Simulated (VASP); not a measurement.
# Ba in VASP: notebook, part 2 of 2

VASP 6.6.1. Earlier steps stand in the parts before.

**3. Single point, PBE**

This run uses another cell than the first one, of 63.10 Å³/atom.

The input, INCAR:

```
PREC = Accurate
ENCUT = 520
EDIFF = 1E-7
ISMEAR = 0
SIGMA = 0.1
LREAL = F
LASPH = T
NELM = 100
ALGO = Normal
ISIF = 2
LWAVE = F
LCHARG = F
GGA = PE
NBANDS = 11
```

The input, KPOINTS:

```
Automatic mesh
0
Gamma
  6 6 4
```

The input, POSCAR:

```
Ba
1.0
    4.2824460128      0.0000000000      0.0000000000
   -2.1412230064      3.7087070375      0.0000000000
    0.0000000000      0.0000000000      3.9732273887
Ba
1
Direct
    0.0000000000      0.0000000000      0.5000000000
```

Potentials or basis: VASP PAW PBE potentials, release 64 (Ba_sv).

Launch:

```console
$ cat potpaw_PBE.64/Ba_sv/POTCAR > POTCAR
$ mpirun -np 1 vasp_std > vasp.out
```

OUTCAR:

```text
PREC = Accurate
   ENCUT = 520
   EDIFF = 1E-7
   ISMEAR = 0
   LREAL = F
   LASPH = T
   NELM = 100
   ISIF = 2
   GGA = PE

 ion  position               nearest neighbor table
   1  0.000  0.000  0.500-

  LATTYP: Found a hexagonal cell.
 ALAT       =     4.2824460128
 C/A-ratio  =     0.9277939236

  Lattice vectors:

 A1 = (   4.2824460128,   0.0000000000,   0.0000000000)
 A2 = (  -2.1412230064,   3.7087070375,   0.0000000000)
 A3 = (   0.0000000000,   0.0000000000,   3.9732273887)

Analysis of symmetry for initial positions (statically):
=====================================================================
 Subroutine PRICEL returns:
 Original cell was already a primitive cell.

 Routine SETGRP: Setting up the symmetry group for a
 hexagonal supercell.

 Subroutine GETGRP returns: Found 24 space group operations
 (whereof 24 operations were pure point group operations)
 out of a pool of 24 trial point group operations.

The static configuration has the point symmetry D_6h.

Analysis of symmetry for dynamics (positions and initial velocities):
=====================================================================
 Subroutine PRICEL returns:
 Original cell was already a primitive cell.

 Routine SETGRP: Setting up the symmetry group for a
 hexagonal supercell.

 Subroutine GETGRP returns: Found 24 space group operations
 (whereof 24 operations were pure point group operations)
 out of a pool of 24 trial point group operations.

The dynamic configuration has the point symmetry D_6h.

 Subroutine INISYM returns: Found 24 space group operations
 (whereof 24 operations are pure point group operations),
 and found     1 'primitive' translations

----------------------------------------------------------------------------------------

                                     Primitive cell

  volume of cell :      63.1041

  direct lattice vectors                    reciprocal lattice vectors
     4.282446013  0.000000000  0.000000000     0.233511408  0.134817875  0.000000000
    -2.141223006  3.708707037  0.000000000     0.000000000  0.269635749  0.000000000
     0.000000000  0.000000000  3.973227389     0.000000000  0.000000000  0.251684563

  length of vectors
     4.282446013  4.282446013  3.973227389     0.269635749  0.269635749  0.251684563

  position of ions in fractional coordinates (direct lattice)
     0.000000000  0.000000000  0.500000000

  ion indices of the primitive-cell ions
   primitive index   ion index
                 1           1

----------------------------------------------------------------------------------------

 KPOINTS: Automatic mesh

Automatic generation of k-mesh.
 Grid dimensions read from file:
 generate k-points for:    6    6    4

 Generating k-lattice:

  Cartesian coordinates                     Fractional coordinates (reciprocal lattice)
     0.038918568  0.022469646  0.000000000     0.166666667  0.000000000  0.000000000
     0.000000000  0.044939292  0.000000000     0.000000000  0.166666667  0.000000000
     0.000000000  0.000000000  0.062921141     0.000000000  0.000000000  0.250000000

  Length of vectors
     0.044939292  0.044939292  0.062921141

  Shift w.r.t. Gamma in fractional coordinates (k-lattice)
     0.000000000  0.000000000  0.000000000

 Subroutine IBZKPT returns following result:
 ===========================================

 Found     21 irreducible k-points:

 Following reciprocal coordinates:
            Coordinates               Weight
  0.000000  0.000000  0.000000      1.000000
  0.166667  0.000000  0.000000      6.000000
  0.333333  0.000000  0.000000      6.000000
  0.500000  0.000000  0.000000      3.000000
  0.166667  0.166667  0.000000      6.000000
  0.333333  0.166667  0.000000     12.000000
[... 13 lines left out ...]
  0.333333  0.166667  0.500000     12.000000
  0.333333  0.333333  0.500000      2.000000
   k-points           NKPTS =     21   k-points in BZ     NKDIM =     21   number of bands    NBANDS=     11
   number of dos      NEDOS =    301   number of ions     NIONS =      1
   total plane-waves  NPLWV =  30720
   dimension x,y,z NGX =    32 NGY =   32 NGZ =   30
   dimension x,y,z NGXF=    64 NGYF=   64 NGZF=   60
   ions per type =               1
   NGX,Y,Z   is equivalent  to a cutoff of  12.42, 12.42, 12.55 a.u.
   NGXF,Y,Z  is equivalent  to a cutoff of  24.85, 24.85, 25.10 a.u.
 SYSTEM =  unknown system
   PREC   = accura    normal or accurate (medium, high low for compatibility)
   ISTART =      0    job   : 0-new  1-cont  2-samecut
   ICHARG =      2    charge: 1-file 2-atom 10-const
   ISPIN  =      1    spin polarized calculation?
   LNONCOLLINEAR =      F non collinear calculations
   LSORBIT =      F    spin-orbit coupling
   LASPH  =      T    aspherical Exc in radial PAW
   ENCUT  =  520.0 eV  38.22 Ry    6.18 a.u.   7.96  7.96  7.39*2*pi/ulx,y,z
   NELM   =    100;   NELMIN=  2; NELMDL= -5     # of ELM steps
   EDIFF  = 0.1E-06   stopping-criterion for ELM
   LREAL  =      F    real-space projection
   EDIFFG = 0.1E-05   stopping-criterion for IOM
   NSW    =      0    number of steps for IOM
   IBRION =     -1    ionic relax: 0-MD 1-quasi-New 2-CG
   NFREE  =      0    steps in history (QN), initial steepest desc. (CG)
   ISIF   =      2    stress and relaxation
   ISYM   =      2    0-nonsym 1-usesym 2-fastsym
   POTIM  = 0.5000    time-step for ionic-motion
   TEBEG  =    0.0;   TEEND  =   0.0 temperature during run
   PSTRESS=    0.0 pullay stress
   NELECT =      10.0000    total number of electrons
   NUPDOWN=      -1.0000    fix difference up-down
   EMIN   =  10.00;   EMAX   =-10.00  energy-range for DOS
   EFERMI =   0.00;   METHOD = LEGACY
   ISMEAR =     0;   SIGMA  =   0.10  broadening in eV -4-tet -1-fermi 0-gaus
   EFERMI_NEDOS =   21; number of points for ismear=-14 and -15
   IALGO  =     38    algorithm
   IMIX   =      4    mixing-type and parameters
     AMIX     =   0.40;   BMIX     =  1.00
     AMIX_MAG =   1.60;   BMIX_MAG =  1.00
  volume/ion in A,a.u.               =      63.10       425.85
  Fermi-wavevector in a.u.,A,eV,Ry     =   0.885909  1.674124 10.678314  0.784834
  Thomas-Fermi vector in A             =   2.007004
   LORBIT       =      0    0 simple, 1 ext, 2 COOP (PROOUT), +10 PAW based schemes
   GGA     = PE    functional components
   LHFCALC =     F    Hartree Fock is set to
   AEXX    =    0.0000 exact exchange contribution
   IVDW    =     0    specifies the selected vdW correction
   LEPSILON=     F    determine dielectric tensor
   LRPA    =     F    only Hartree local field effects (RPA)
 non-spin polarized calculation
 Gauss-broadening in eV      SIGMA  =   0.10
  energy-cutoff  :      520.00
  volume of cell :       63.10
 maximum number of plane-waves:      1726
 NGX is ok and might be reduce to    32

 number of electron      10.0000000 magnetization

 Free energy of the ion-electron system (eV)
  ---------------------------------------------------
  ext. energy  EPLUGINS =         0.00000000
  ---------------------------------------------------
  free energy    TOTEN  =        -1.71951632 eV

  energy without entropy =       -1.71612975  energy(sigma->0) =       -1.71782303

 E-fermi :   1.6335     XC(G=0):  -7.3953

 val. band max:        1.5888785672   @ k =   0.3333   0.3333   0.5000
 cond. band min:       1.7714459013   @ k =   0.1667   0.0000   0.5000
 fundamental gap:      0.1825673341
 Fermi energy:         1.6335294421

 k-point     1 :       0.0000    0.0000    0.0000
  band No.  band energies     occupation
      1     -27.4517      2.00000
      2     -12.3677      2.00000
      3     -12.3677      2.00000
      4     -12.3213      2.00000
      5      -1.0514      2.00000
      6       1.7727      0.04904
      7       3.3667      0.00000
      8       3.3667      0.00000
      9       6.4419      0.00000
     10       6.4419      0.00000
     11       7.7670      0.00000
[... 267 lines left out ...]
 k-point    21 :       0.3333    0.3333    0.5000
  band No.  band energies     occupation
      1     -27.3476      2.00000
      2     -12.8823      2.00000
      3     -12.6440      2.00000
      4     -12.6440      2.00000
      5       1.5889      1.47226
      6       1.5889      1.47226
      7       3.3837      0.00000
      8       3.3837      0.00000
      9       6.5011      0.00000
     10       6.8941      0.00000
     11       9.5135      0.00000

------------------------ aborting loop because EDIFF is reached ----------------------------------------

  FORCE on cell =-STRESS in cart. coord.  units (eV):
  Direction    XX          YY          ZZ          XY          YZ          ZX
  --------------------------------------------------------------------------------------
  -------------------------------------------------------------------------------------
  Total        0.0323899      0.0323899      0.0532093      0.0000000      0.0000000      0.0000000
  in kB        0.8223603      0.8223603      1.3509530      0.0000000      0.0000000      0.0000000
  external PRESSURE =       0.9985579 kB  Pullay stress =       0.0000000 kB

 VOLUME and BASIS-vectors are now :
 -----------------------------------------------------------------------------
  energy-cutoff  :      520.00
  volume of cell :       63.10
      direct lattice vectors                 reciprocal lattice vectors
     4.282446013  0.000000000  0.000000000     0.233511408  0.134817875  0.000000000
    -2.141223006  3.708707037  0.000000000     0.000000000  0.269635749  0.000000000
     0.000000000  0.000000000  3.973227389     0.000000000  0.000000000  0.251684563

 POSITION                                       TOTAL-FORCE (eV/Angst)
 -----------------------------------------------------------------------------------
      0.00000      0.00000      1.98661        -0.000000      0.000000      0.000000
 -----------------------------------------------------------------------------------
    total drift:                                0.000000      0.000000      0.000000

  FREE ENERGIE OF THE ION-ELECTRON SYSTEM (eV)
  ---------------------------------------------------
  free  energy   TOTEN  =        -1.7195163193 eV

  energy  without entropy=       -1.7161297497  energy(sigma->0) =       -1.71782303
```

OSZICAR:

```text
N       E                     dE             d eps       ncg     rms          rms(c)
DAV:   1     0.616090529798E+02    0.61609E+02   -0.43988E+03   462   0.725E+02
DAV:   2     0.167704453997E+01   -0.59932E+02   -0.58518E+02   558   0.145E+02
DAV:   3    -0.157069450471E+01   -0.32477E+01   -0.32353E+01   592   0.369E+01
DAV:   4    -0.171698953789E+01   -0.14630E+00   -0.14614E+00   677   0.503E+00
DAV:   5    -0.171762040294E+01   -0.63087E-03   -0.63086E-03   590   0.390E-01    0.172E+00
DAV:   6    -0.171796940844E+01   -0.34901E-03   -0.41578E-03   588   0.580E-01    0.102E+00
DAV:   7    -0.171921961633E+01   -0.12502E-02   -0.10499E-02   572   0.960E-01    0.595E-02
DAV:   8    -0.171951051910E+01   -0.29090E-03   -0.46140E-04   605   0.143E-01    0.208E-02
DAV:   9    -0.171951560024E+01   -0.50811E-05   -0.11934E-05   548   0.243E-02    0.432E-03
DAV:  10    -0.171951640879E+01   -0.80855E-06   -0.16108E-06   597   0.785E-03    0.136E-03
DAV:  11    -0.171951631932E+01    0.89469E-07   -0.10685E-07   505   0.252E-03
   1 F= -.17195163E+01 E0= -.17178230E+01  d E =-.338657E-02
```

It took 13 s on 1 thread of Oxide Virtual Turin-like, shared host; peak memory 0.14 GiB.

Results:

```yaml
Free_energy: -1.7195 eV
Pressure: 0.1 GPa
Band_gap_on_the_k_mesh: zero (bands 5 and 6 overlap by 0.40 eV)
```

Levels at points of the mesh, in eV from the Fermi level:
```csv
k point,band 3,band 4,band 5,band 6,band 7,band 8
"(0.00, 0.00, 0.00)",-14.00,-13.95,-2.68,0.14,1.73,1.73
"(0.50, 0.00, 0.00)",-14.12,-13.90,-0.92,0.48,1.03,2.78
"(0.00, 0.00, 0.50)",-13.94,-13.94,-0.85,0.65,2.27,2.27
"(0.50, 0.00, 0.50)",-14.42,-14.05,-0.79,0.19,1.93,3.35
```

Caveat: the k points lie up to 0.40 Å⁻¹ apart; spin-orbit coupling is left out, which moves the levels of the heavy elements.

**4. Relaxation of cell and atoms, PBE**

The input, INCAR:

```
ALGO = Normal ; EDIFF = 1E-6
EDIFFG = -0.04 ; ENCUT = 600
GGA = PE ; IBRION = 2
ISIF = 3 ; ISMEAR = 0
LASPH = T ; LCHARG = F
LREAL = F ; LWAVE = F
NELM = 100 ; NSW = 90
PREC = Accurate ; SIGMA = 0.1
```

The input, KPOINTS:

```
k-points
0
Gamma
  6 6 4
```

The input, POSCAR:

```
Ba
1.0
    4.2997768248      0.0000000000      0.0000000000
   -2.1498884124      3.7237159609      0.0000000000
    0.0000000000      0.0000000000      3.8996963534
Ba
1
Direct
    0.0000000000      0.0000000000      0.5000000000
```

Launch:

```console
$ cat potpaw_PBE.64/Ba_sv/POTCAR > POTCAR
$ mpirun -np 1 vasp_std > vasp.out
```

Run time: 28 s. Hardware: 1 thread of Oxide Virtual Turin-like, shared host; peak memory 0.17 GiB.

The run converged. Its results:

```
Free energy                           : -1.7197 eV
Relaxed volume                        : 63.39 Å³/atom
Relaxed cell                          : a = 4.283 Å, b = 4.283 Å, c = 3.989 Å, α = 90.00°, β = 90.00°, γ = 120.00°
Space group after relaxing (to 0.1 Å) : P6/mmm (No. 191)
Energy gained by relaxing             : 3.8 meV/atom
Ionic steps                           : 3
Pressure after relaxing               : 0.1 GPa
Band gap on the k mesh                : zero (bands 5 and 6 overlap by 0.41 eV)
```

Stress tensor (GPa, compression positive):
```
0.09 0.00 0.00
0.00 0.09 0.00
0.00 0.00 0.00
```

Step by step:
| step | energy change (eV) | largest force (eV/Å) | pressure (GPa) | volume (Å³) |
| --- | --- | --- | --- | --- |
| 1 | 0.0000 | 0.0000 | 0.19 | 62.44 |
| 2 | -0.0035 | 0.0000 | 0.12 | 63.11 |
| 3 | -0.0038 | 0.0000 | 0.06 | 63.39 |

Final structure:
```
Ba
1.0
     4.28346    0.00000    0.00000
    -2.14173    3.70959    0.00000
     0.00000    0.00000    3.98916
Ba
1
Direct
  0.00000 0.00000 0.50000
```

Levels at points of the mesh, in eV from the Fermi level:
```
           k point  band 2  band 3  band 4  band 5  band 6  band 7  band 8  band 9
(0.00, 0.00, 0.00)  -14.01  -14.01  -13.97   -2.69    0.14    1.73    1.73    4.78
(0.50, 0.00, 0.00)  -14.53  -14.13  -13.92   -0.92    0.49    1.02    2.74    4.33
(0.00, 0.00, 0.50)  -14.62  -13.95  -13.95   -0.87    0.63    2.25    2.25    2.73
(0.50, 0.00, 0.50)  -14.53  -14.43  -14.06   -0.79    0.17    1.94    3.33    3.64
```

Caveat: the k points lie up to 0.39 Å⁻¹ apart in the final cell; spin-orbit coupling is left out, which moves the levels of the heavy elements.

**5. Single point, PBE**

The input, INCAR:

```
  PREC = Accurate
  ENCUT = 520
  EDIFF = 1E-7
  ISMEAR = 0
  SIGMA = 0.1
  LREAL = F
  LASPH = T
  NELM = 60
  ALGO = Fast
  ISIF = 2
  LWAVE = F
  LCHARG = F
  GGA = PE
  NBANDS = 11
```

The input, KPOINTS:

```
Automatic mesh
0
Gamma
  18 18 14
```

The input, POSCAR:

```
Ba
1.0
    4.2695337252      0.0000000000      0.0000000000
   -2.1347668626      3.6975246684      0.0000000000
    0.0000000000      0.0000000000      3.9461143897
Ba
1
Direct
    0.0000000000      0.0000000000      0.5000000000
```

Launch:

```console
$ cat potpaw_PBE.64/Ba_sv/POTCAR > POTCAR
$ mpirun -np 1 vasp_std > vasp.out
```

Run time: 3.5 min. Hardware: 1 thread of Oxide Virtual Turin-like, shared host; peak memory 0.29 GiB.

It converged, with:

```
Free energy            : -1.7324 eV
Pressure               : 0.1 GPa
Band gap on the k mesh : zero (bands 5 and 6 overlap by 0.69 eV)
```

Levels at points of the mesh, in eV from the Fermi level:
| k point | band 1 | band 2 | band 3 | band 4 | band 5 | band 6 | band 7 | band 8 | band 9 | band 10 |
| --- | --- | --- | --- | --- | --- | --- | --- | --- | --- | --- |
| (0.00, 0.00, 0.00) | -29.13 | -14.04 | -14.04 | -13.98 | -2.74 | 0.08 | 1.68 | 1.68 | 4.82 | 4.82 |
| (0.50, 0.00, 0.00) | -29.08 | -14.57 | -14.16 | -13.92 | -0.98 | 0.43 | 1.00 | 2.78 | 4.38 | 4.85 |
| (0.00, 0.00, 0.50) | -29.07 | -14.68 | -13.97 | -13.97 | -0.88 | 0.64 | 2.24 | 2.24 | 2.67 | 2.67 |
| (0.50, 0.00, 0.50) | -29.02 | -14.58 | -14.46 | -14.09 | -0.87 | 0.15 | 1.87 | 3.34 | 3.68 | 5.12 |

Caveat: spin-orbit coupling is left out, which moves the levels of the heavy elements.

**6. Relaxation of cell and atoms, PBE**

This run uses another cell than the first one, of 63.10 Å³/atom.

The input, INCAR:

```
  PREC = Accurate
  ENCUT = 600
  EDIFF = 1E-6
  ISMEAR = 0
  SIGMA = 0.1
  LREAL = F
  LASPH = T
  NELM = 60
  ALGO = Fast
  ISIF = 3
  LWAVE = F
  LCHARG = F
  GGA = PE
  IBRION = 2
  NSW = 100
  EDIFFG = -0.01
```

KPOINTS is that of step 5.

The input, POSCAR:

```
Ba
1.0
    4.2824460128      0.0000000000      0.0000000000
   -2.1412230064      3.7087070375      0.0000000000
    0.0000000000      0.0000000000      3.9732273887
Ba
1
Direct
    0.0000000000      0.0000000000      0.5000000000
```

Potentials or basis: VASP PAW PBE potentials, release 64 (Ba_sv).

Launch:

```console
$ cat potpaw_PBE.64/Ba_sv/POTCAR > POTCAR
$ mpirun -np 1 vasp_std > vasp.out
```

Wall time 3.5 min (1 thread of Oxide Virtual Turin-like, shared host); peak memory 0.35 GiB.

The run converged. Its results:

- Free energy: -1.7327 eV
- Relaxed volume: 63.01 Å³/atom
- Relaxed cell: a = 4.282 Å, b = 4.282 Å, c = 3.968 Å, α = 90.00°, β = 90.00°, γ = 120.00°
- Space group after relaxing (to 0.1 Å): P6/mmm (No. 191)
- Energy gained by relaxing: 0.0 meV/atom
- Ionic steps: 2
- Pressure after relaxing: 0.0 GPa
- Band gap on the k mesh: zero (bands 5 and 6 overlap by 0.67 eV)

Final structure:
```yaml
crystal:
  lattice:
    - [4.28209, 0.00000, 0.00000]
    - [-2.14105, 3.70840, 0.00000]
    - [0.00000, 0.00000, 3.96803]
  atoms:
    - { symbol: Ba, position: [0.00000, 0.00000, 0.50000] }
```

Levels at points of the mesh, in eV from the Fermi level:
```csv
k point,band 2,band 3,band 4,band 5,band 6,band 7,band 8,band 9
"(0.00, 0.00, 0.00)",-14.06,-14.06,-14.00,-2.73,0.09,1.68,1.68,4.77
"(0.50, 0.00, 0.00)",-14.57,-14.18,-13.94,-0.97,0.43,0.98,2.74,4.32
"(0.00, 0.00, 0.50)",-14.68,-13.99,-13.99,-0.89,0.61,2.22,2.22,2.67
"(0.50, 0.00, 0.50)",-14.58,-14.47,-14.11,-0.85,0.14,1.87,3.31,3.62
```

Caveat: spin-orbit coupling is left out, which moves the levels of the heavy elements.

**7. The runs side by side**

```csv
task,cell,k mesh,cutoff (eV),gap on the mesh (eV),pressure (GPa),relaxed volume (Å³/atom)
single point,"a = 4.282, b = 4.282, c = 3.973 Å, angles 90.0, 90.0, 120.0°, 1 atom",6 × 6 × 4,520,none,0.1,-
relaxation of cell and atoms,"relaxed from a = 4.300, b = 4.300, c = 3.900 Å, angles 90.0, 90.0, 120.0°, 1 atom",6 × 6 × 4,600,none,0.1,63.39
single point,"a = 4.270, b = 4.270, c = 3.946 Å, angles 90.0, 90.0, 120.0°, 1 atom",18 × 18 × 14,520,none,0.1,-
relaxation of cell and atoms,"relaxed from a = 4.282, b = 4.282, c = 3.973 Å, angles 90.0, 90.0, 120.0°, 1 atom",18 × 18 × 14,600,none,0.0,63.01
```

Alike in all rows: level PBE; potentials or basis VASP PAW PBE potentials, release 64 (Ba_sv); no spin polarisation; smearing gaussian 0.1 eV.

Caveats: some runs use coarse meshes; spin-orbit coupling is left out, which moves the levels of the heavy elements.

Total energies depend on the potentials used, so only differences within one code and one set of settings carry meaning.

The gap in the log of VASP goes by the Fermi energy; the results here count the filled bands.